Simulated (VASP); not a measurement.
# C (P6_3/mmc) in VASP: a series of runs

Runs on C. Level: revPBE. Tasks: single point.

Program: VASP 6.6.1. These are calculated values, not measurements. Logs are shortened: lines on timing, memory, paths and dates and some standing lists are left out, and cuts for length are marked.

**1. The cell of the first run**

Symmetry: P6_3/mmc, No. 194, hexagonal system. Conventional cell: a = 2.554 Å, b = 2.554 Å, c = 4.250 Å, α = 90.00°, β = 90.00°, γ = 120.00°. Within 2.1 Å of C (site symmetry 3m) lie 4 C at 1.57 to 1.59 Å.

**2. Single point, revPBE (6.00 Å³/atom)**

Contents of INCAR:

```
SYSTEM = C
PREC = Accurate ; ENCUT = 600
EDIFF = 1E-6 ; ISMEAR = -1
SIGMA = 0.05 ; LREAL = .False.
LASPH = .True. ; NELM = 120
ALGO = Normal ; ISIF = 2
LWAVE = .False. ; LCHARG = .False.
GGA = RE ; NBANDS = 16
GGA_COMPAT = .False.
```

Contents of KPOINTS:

```
regular mesh
0
Gamma
  12 12 7
  0 0 0
```

Contents of POSCAR:

```
C
1.0
    2.5539462024      0.0000000000      0.0000000000
   -1.2769731012      2.2117822912      0.0000000000
    0.0000000000      0.0000000000      4.2495637735
C
4
Direct
    0.3333333333      0.6666666667      0.0627000020
    0.6666666667      0.3333333333      0.5627000020
    0.3333333333      0.6666666667      0.4372999980
    0.6666666667      0.3333333333      0.9372999980
```

Potentials or basis: VASP PAW PBE potentials, release 64 (C).

On the command line:

```bash
$ cat potpaw_PBE.64/C/POTCAR > POTCAR
$ mpirun -np 1 vasp_std > vasp.out
```

OUTCAR:

```text
SYSTEM = C
   PREC = Accurate
   ENCUT = 600
   EDIFF = 1E-6
   ISMEAR = -1
   LREAL = .False.
   LASPH = .True.
   NELM = 120
   ISIF = 2
   GGA = RE

 ion  position               nearest neighbor table
   1  0.333  0.667  0.063-   4 1.57   4 1.57   4 1.57   3 1.59
   2  0.667  0.333  0.563-   3 1.57   3 1.57   3 1.57   4 1.59
   3  0.333  0.667  0.437-   2 1.57   2 1.57   2 1.57   1 1.59
   4  0.667  0.333  0.937-   1 1.57   1 1.57   1 1.57   2 1.59

  LATTYP: Found a hexagonal cell.
 ALAT       =     2.5539462024
 C/A-ratio  =     1.6639206298

  Lattice vectors:

 A1 = (   2.5539462024,   0.0000000000,   0.0000000000)
 A2 = (  -1.2769731012,   2.2117822912,   0.0000000000)
 A3 = (   0.0000000000,   0.0000000000,   4.2495637735)

Analysis of symmetry for initial positions (statically):
=====================================================================
 Subroutine PRICEL returns:
 Original cell was already a primitive cell.

 Routine SETGRP: Setting up the symmetry group for a
 hexagonal supercell.

 Subroutine GETGRP returns: Found 24 space group operations
 (whereof 12 operations were pure point group operations)
 out of a pool of 24 trial point group operations.

The static configuration has the point symmetry D_3d.
 The point group associated with its full space group is D_6h.

Analysis of symmetry for dynamics (positions and initial velocities):
=====================================================================
 Subroutine PRICEL returns:
 Original cell was already a primitive cell.

 Routine SETGRP: Setting up the symmetry group for a
 hexagonal supercell.

 Subroutine GETGRP returns: Found 24 space group operations
 (whereof 12 operations were pure point group operations)
 out of a pool of 24 trial point group operations.

The dynamic configuration has the point symmetry D_3d.
 The point group associated with its full space group is D_6h.

 Subroutine INISYM returns: Found 24 space group operations
 (whereof 12 operations are pure point group operations),
 and found     1 'primitive' translations

----------------------------------------------------------------------------------------

                                     Primitive cell

  volume of cell :      24.0048

  direct lattice vectors                    reciprocal lattice vectors
     2.553946202  0.000000000  0.000000000     0.391550926  0.226062032  0.000000000
    -1.276973101  2.211782291  0.000000000     0.000000000  0.452124065  0.000000000
     0.000000000  0.000000000  4.249563774     0.000000000  0.000000000  0.235318271

  length of vectors
     2.553946202  2.553946202  4.249563774     0.452124065  0.452124065  0.235318271

  position of ions in fractional coordinates (direct lattice)
     0.333333333  0.666666667  0.062700002
     0.666666667  0.333333333  0.562700002
     0.333333333  0.666666667  0.437299998
     0.666666667  0.333333333  0.937299998

  ion indices of the primitive-cell ions
   primitive index   ion index
                 1           1
                 2           2
                 3           3
                 4           4

----------------------------------------------------------------------------------------

 KPOINTS: regular mesh

Automatic generation of k-mesh.
 Grid dimensions read from file:
 generate k-points for:   12   12    7

 Generating k-lattice:

  Cartesian coordinates                     Fractional coordinates (reciprocal lattice)
     0.032629244  0.018838503  0.000000000     0.083333333  0.000000000  0.000000000
     0.000000000  0.037677005  0.000000000     0.000000000  0.083333333  0.000000000
     0.000000000  0.000000000  0.033616896     0.000000000  0.000000000  0.142857143

  Length of vectors
     0.037677005  0.037677005  0.033616896

  Shift w.r.t. Gamma in fractional coordinates (k-lattice)
     0.000000000  0.000000000  0.000000000

 Subroutine IBZKPT returns following result:
 ===========================================

 Found     76 irreducible k-points:

 Following reciprocal coordinates:
            Coordinates               Weight
  0.000000  0.000000  0.000000      1.000000
  0.083333  0.000000  0.000000      6.000000
  0.166667 -0.000000  0.000000      6.000000
  0.250000  0.000000  0.000000      6.000000
  0.333333  0.000000  0.000000      6.000000
  0.416667  0.000000  0.000000      6.000000
[... 16 lines left out ...]
  0.250000  0.000000  0.142857     12.000000
  0.333333  0.000000  0.142857     12.000000
 [... further k-points ...]
   k-points           NKPTS =     76   k-points in BZ     NKDIM =     76   number of bands    NBANDS=     16
   number of dos      NEDOS =    301   number of ions     NIONS =      4
   total plane-waves  NPLWV =  14400
   dimension x,y,z NGX =    20 NGY =   20 NGZ =   36
   dimension x,y,z NGXF=    40 NGYF=   40 NGZF=   72
   ions per type =               4
   NGX,Y,Z   is equivalent  to a cutoff of  13.02, 13.02, 14.08 a.u.
   NGXF,Y,Z  is equivalent  to a cutoff of  26.04, 26.04, 28.17 a.u.
 SYSTEM =  C
   PREC   = accura    normal or accurate (medium, high low for compatibility)
   ISTART =      0    job   : 0-new  1-cont  2-samecut
   ICHARG =      2    charge: 1-file 2-atom 10-const
   ISPIN  =      1    spin polarized calculation?
   LNONCOLLINEAR =      F non collinear calculations
   LSORBIT =      F    spin-orbit coupling
   LASPH  =      T    aspherical Exc in radial PAW
   ENCUT  =  600.0 eV  44.10 Ry    6.64 a.u.   5.10  5.10  8.49*2*pi/ulx,y,z
   NELM   =    120;   NELMIN=  2; NELMDL= -5     # of ELM steps
   EDIFF  = 0.1E-05   stopping-criterion for ELM
   LREAL  =      F    real-space projection
   EDIFFG = 0.1E-04   stopping-criterion for IOM
   NSW    =      0    number of steps for IOM
   IBRION =     -1    ionic relax: 0-MD 1-quasi-New 2-CG
   NFREE  =      0    steps in history (QN), initial steepest desc. (CG)
   ISIF   =      2    stress and relaxation
   ISYM   =      2    0-nonsym 1-usesym 2-fastsym
   POTIM  = 0.5000    time-step for ionic-motion
   TEBEG  =    0.0;   TEEND  =   0.0 temperature during run
   PSTRESS=    0.0 pullay stress
   NELECT =      16.0000    total number of electrons
   NUPDOWN=      -1.0000    fix difference up-down
   EMIN   =  10.00;   EMAX   =-10.00  energy-range for DOS
   EFERMI =   0.00;   METHOD = LEGACY
   ISMEAR =    -1;   SIGMA  =   0.05  broadening in eV -4-tet -1-fermi 0-gaus
   EFERMI_NEDOS =   21; number of points for ismear=-14 and -15
   IALGO  =     38    algorithm
   IMIX   =      4    mixing-type and parameters
     AMIX     =   0.40;   BMIX     =  1.00
     AMIX_MAG =   1.60;   BMIX_MAG =  1.00
  volume/ion in A,a.u.               =       6.00        40.50
  Fermi-wavevector in a.u.,A,eV,Ry     =   1.430042  2.702387 27.824172  2.045019
  Thomas-Fermi vector in A             =   2.549930
   LORBIT       =      0    0 simple, 1 ext, 2 COOP (PROOUT), +10 PAW based schemes
   GGA     = RE    functional components
   LHFCALC =     F    Hartree Fock is set to
   AEXX    =    0.0000 exact exchange contribution
   IVDW    =     0    specifies the selected vdW correction
   LEPSILON=     F    determine dielectric tensor
   LRPA    =     F    only Hartree local field effects (RPA)
 non-spin polarized calculation
  energy-cutoff  :      600.00
  volume of cell :       24.00
 maximum number of plane-waves:       812
   NGX = 11   NGY = 11   NGZ = 17

 number of electron      16.0000003 magnetization

 Free energy of the ion-electron system (eV)
  ---------------------------------------------------
  ext. energy  EPLUGINS =         0.00000000
  ---------------------------------------------------
  free energy    TOTEN  =       -34.63066940 eV

  energy without entropy =      -34.63066940  energy(sigma->0) =      -34.63066940

 E-fermi :  10.1781     XC(G=0): -12.8990

 val. band max:        9.2814070919   @ k =   0.0000   0.0000   0.0000
 cond. band min:      12.8247166385   @ k =   0.3333   0.3333   0.0000
 fundamental gap:      3.5433095466
 Fermi energy:        10.1780517513

 k-point     1 :       0.0000    0.0000    0.0000
  band No.  band energies     occupation
      1     -11.7945      2.00000
      2      -6.5369      2.00000
      3      -3.7783      2.00000
      4       6.3599      2.00000
      5       6.3599      2.00000
      6       8.8523      2.00000
[... 8 lines left out ...]
     15      21.9166      0.00000
     16      26.1828      0.00000

 k-point     2 :       0.0833    0.0000    0.0000
  band No.  band energies     occupation
      1     -11.6285      2.00000
      2      -6.3858      2.00000
      3      -3.6276      2.00000
      4       5.5204      2.00000
      5       6.0265      2.00000
      6       8.5700      2.00000
[... 8 lines left out ...]
     15      22.1609      0.00000
     16      25.9677      0.00000

 k-point     3 :       0.1667   -0.0000    0.0000
  band No.  band energies     occupation
      1     -11.1324      2.00000
      2      -5.9337      2.00000
      3      -3.1892      2.00000
      4       3.5756      2.00000
      5       5.2632      2.00000
      6       6.8991      2.00000
[... 8 lines left out ...]
     15      22.9228      0.00000
     16      24.3503      0.00000

 k-point     4 :       0.2500    0.0000    0.0000
  band No.  band energies     occupation
      1     -10.3142      2.00000
      2      -5.1870      2.00000
      3      -2.5326      2.00000
      4       1.3128      2.00000
      5       4.4326      2.00000
      6       4.8646      2.00000
[... 8 lines left out ...]
     15      23.7321      0.00000
     16      23.7803      0.00000
[... 324 lines left out ...]
 k-point    22 :       0.1667   -0.0000    0.1429
  band No.  band energies     occupation
      1     -11.0005      2.00000
      2      -6.7062      2.00000
      3      -2.2059      2.00000
      4       3.6907      2.00000
      5       5.3715      2.00000
      6       6.5067      2.00000
[... 8 lines left out ...]
     15      22.8545      0.00000
     16      24.3445      0.00000

 k-point    23 :       0.2500    0.0000    0.1429
  band No.  band energies     occupation
      1     -10.1833      2.00000
      2      -5.9434      2.00000
      3      -1.6067      2.00000
      4       1.4605      2.00000
      5       4.4529      2.00000
      6       4.5437      2.00000
[... 8 lines left out ...]
     15      22.8613      0.00000
     16      24.0284      0.00000

 k-point    24 :       0.3333    0.0000    0.1429
  band No.  band energies     occupation
      1      -9.0643      2.00000
      2      -4.9078      2.00000
      3      -1.6702      2.00000
      4       0.1044      2.00000
      5       2.3457      2.00000
      6       3.8608      2.00000
[... 8 lines left out ...]
     15      23.2402      0.00000
     16      25.4666      0.00000

 [... further k-points ...]
[... 5 lines left out ...]
  --------------------------------------------------------------------------------------
  -------------------------------------------------------------------------------------
  Total       -2.3354418     -2.3354418     -2.3723484      0.0000000      0.0000000     -0.0000000
  in kB     -155.8766827   -155.8766827   -158.3399771      0.0000000      0.0000000     -0.0000000
  external PRESSURE =    -156.6977808 kB  Pullay stress =       0.0000000 kB

 VOLUME and BASIS-vectors are now :
 -----------------------------------------------------------------------------
  energy-cutoff  :      600.00
  volume of cell :       24.00
      direct lattice vectors                 reciprocal lattice vectors
     2.553946202  0.000000000  0.000000000     0.391550926  0.226062032  0.000000000
    -1.276973101  2.211782291  0.000000000     0.000000000  0.452124065  0.000000000
     0.000000000  0.000000000  4.249563774     0.000000000  0.000000000  0.235318271

 POSITION                                       TOTAL-FORCE (eV/Angst)
 -----------------------------------------------------------------------------------
     -0.00000      1.47452      0.26645        -0.000000      0.000000     -0.038496
      1.27697      0.73726      2.39123         0.000000     -0.000000     -0.038496
     -0.00000      1.47452      1.85833        -0.000000      0.000000      0.038496
      1.27697      0.73726      3.98312         0.000000     -0.000000      0.038496
 -----------------------------------------------------------------------------------
    total drift:                               -0.000000      0.000000     -0.000000

  FREE ENERGIE OF THE ION-ELECTRON SYSTEM (eV)
  ---------------------------------------------------
  free  energy   TOTEN  =       -34.6306694007 eV

  energy  without entropy=      -34.6306694007  energy(sigma->0) =      -34.63066940
```

Wall time 19 s (1 thread of Intel Xeon 8481C, shared host); peak memory 0.15 GiB.

What came out:

```yaml
Free_energy: -34.6307 eV
Pressure: -15.7 GPa
Largest_force: 0.038 eV/Å
Band_gap_on_the_k_mesh: 3.54 eV (least direct gap 4.88 eV)
```

Forces in eV/Å, atoms in the order of the input:
```
C    0.000  0.000 -0.038
C    0.000  0.000 -0.038
C    0.000  0.000  0.038
C    0.000  0.000  0.038
```

Levels at points of the mesh, in eV from the valence-band top:
| k point | band 4 | band 5 | band 6 | band 7 | band 8 | band 9 | band 10 | band 11 | band 12 | band 13 |
| --- | --- | --- | --- | --- | --- | --- | --- | --- | --- | --- |
| (0.00, 0.00, 0.00) | -2.92 | -2.92 | -0.43 | 0.00 | 0.00 | 4.88 | 4.88 | 5.21 | 7.40 | 9.20 |
| (0.50, 0.00, 0.00) | -9.67 | -8.81 | -6.12 | -5.58 | -2.98 | 4.35 | 8.03 | 8.10 | 8.13 | 10.10 |

Caveat: the cell stands under tension; the PAW data sets were made with another functional, which shifts forces and pressure a little.

**3. Single point, revPBE (5.08 Å³/atom)**

This run uses another cell than the first one, of 5.08 Å³/atom.

Contents of INCAR:

```
PREC = Accurate
ENCUT = 600
EDIFF = 1E-6
ISMEAR = -1
SIGMA = 0.05
LREAL = False
LASPH = True
NELM = 120
ALGO = Normal
ISIF = 2
LWAVE = False
LCHARG = False
GGA = RE
NBANDS = 16
GGA_COMPAT = False
```

Contents of KPOINTS:

```
regular mesh
0
Gamma
  12 12 7
```

Contents of POSCAR:

```
C
1.0
    2.4156176219      0.0000000000      0.0000000000
   -1.2078088109      2.0919862264      0.0000000000
    0.0000000000      0.0000000000      4.0193959946
C
4
Direct
    0.3333333333      0.6666666667      0.0627000020
    0.6666666667      0.3333333333      0.5627000020
    0.3333333333      0.6666666667      0.4372999980
    0.6666666667      0.3333333333      0.9372999980
```

Potentials or basis: VASP PAW PBE potentials, release 64 (C).

On the command line:

```bash
$ cat potpaw_PBE.64/C/POTCAR > POTCAR
$ mpirun -np 1 vasp_std > vasp.out
```

OUTCAR:

```text
PREC = Accurate
   ENCUT = 600
   EDIFF = 1E-6
   ISMEAR = -1
   LREAL = False
   LASPH = True
   NELM = 120
   ISIF = 2
   GGA = RE

 ion  position               nearest neighbor table
   1  0.333  0.667  0.063-   4 1.48   4 1.48   4 1.48   3 1.51
   2  0.667  0.333  0.563-   3 1.48   3 1.48   3 1.48   4 1.51
   3  0.333  0.667  0.437-   2 1.48   2 1.48   2 1.48   1 1.51
   4  0.667  0.333  0.937-   1 1.48   1 1.48   1 1.48   2 1.51

  LATTYP: Found a hexagonal cell.
 ALAT       =     2.4156176219
 C/A-ratio  =     1.6639206297

  Lattice vectors:

 A1 = (   2.4156176219,   0.0000000000,   0.0000000000)
 A2 = (  -1.2078088109,   2.0919862264,   0.0000000000)
 A3 = (   0.0000000000,   0.0000000000,   4.0193959946)

Analysis of symmetry for initial positions (statically):
=====================================================================
 Subroutine PRICEL returns:
 Original cell was already a primitive cell.

 Routine SETGRP: Setting up the symmetry group for a
 hexagonal supercell.

[... 167 lines left out ...]
  ---------------------------------------------------
  free energy    TOTEN  =       -34.12479925 eV

  energy without entropy =      -34.12479925  energy(sigma->0) =      -34.12479925

 E-fermi :  12.8636     XC(G=0): -13.7559

 val. band max:       11.8335241631   @ k =   0.0000   0.0000   0.0000
 cond. band min:      14.7730225319   @ k =   0.3333   0.3333   0.0000
 fundamental gap:      2.9394983688
 Fermi energy:        12.8635969867

 k-point     1 :       0.0000    0.0000    0.0000
  band No.  band energies     occupation
      1     -11.6214      2.00000
      2      -5.4060      2.00000
      3      -3.2403      2.00000
      4       8.3804      2.00000
      5       8.3804      2.00000
      6      11.2748      2.00000
[... 433 lines left out ...]
      3      -0.2350      2.00000
      4       1.0353      2.00000
      5       4.1648      2.00000
      6       5.4290      2.00000
[... 8 lines left out ...]
     15      27.8645      0.00000
     16      30.2946      0.00000

 [... further k-points ...]
[... 5 lines left out ...]
  --------------------------------------------------------------------------------------
  -------------------------------------------------------------------------------------
  Total        8.6318851      8.6318851      8.7931842      0.0000000      0.0000000     -0.0000000
  in kB      680.8766297    680.8766297    693.5997846      0.0000000      0.0000000     -0.0000000
  external PRESSURE =     685.1176813 kB  Pullay stress =       0.0000000 kB

 VOLUME and BASIS-vectors are now :
 -----------------------------------------------------------------------------
  energy-cutoff  :      600.00
  volume of cell :       20.31
      direct lattice vectors                 reciprocal lattice vectors
     2.415617622  0.000000000  0.000000000     0.413972804  0.239007310  0.000000000
    -1.207808811  2.091986226  0.000000000     0.000000000  0.478014619  0.000000000
     0.000000000  0.000000000  4.019395995     0.000000000  0.000000000  0.248793600

 POSITION                                       TOTAL-FORCE (eV/Angst)
 -----------------------------------------------------------------------------------
     -0.00000      1.39466      0.25202        -0.000000      0.000000      0.171882
      1.20781      0.69733      2.26171         0.000000      0.000000      0.171882
     -0.00000      1.39466      1.75768        -0.000000     -0.000000     -0.171882
      1.20781      0.69733      3.76738         0.000000     -0.000000     -0.171882
 -----------------------------------------------------------------------------------
    total drift:                               -0.000000      0.000000     -0.000000

  FREE ENERGIE OF THE ION-ELECTRON SYSTEM (eV)
  ---------------------------------------------------
  free  energy   TOTEN  =       -34.1247992455 eV

  energy  without entropy=      -34.1247992455  energy(sigma->0) =      -34.12479925
```

stdout:

```text
POSCAR found type information on POSCAR C
 POSCAR found :  1 types and       4 ions
 scaLAPACK will be used
 -----------------------------------------------------------------------------
|                                                                             |
|                                                                             |
|     You enforced a specific xc type in the INCAR file but a different       |
|     I HOPE YOU KNOW WHAT YOU ARE DOING!                                     |
|                                                                             |
 -----------------------------------------------------------------------------

 LDA part: xc-table for (Slater+PW92), standard interpolation
 POSCAR, INCAR and KPOINTS ok, starting setup
 FFT: planning ... GRIDC
 FFT: planning ... GRID_SOFT
 FFT: planning ... GRID
 WAVECAR not read
 entering main loop
```

Wall time 26 s (1 thread of Intel Xeon 8481C, shared host); peak memory 0.14 GiB.

Results:

```yaml
Free_energy: -34.1248 eV
Pressure: 68.5 GPa
Largest_force: 0.172 eV/Å
Band_gap_on_the_k_mesh: 2.94 eV (least direct gap 5.15 eV)
```

Forces in eV/Å, atoms in the order of the input:
```
C    0.000  0.000  0.172
C    0.000  0.000  0.172
C    0.000  0.000 -0.172
C    0.000  0.000 -0.172
```

Caveat: the cell stands under pressure; the PAW data sets were made with another functional, which shifts forces and pressure a little.
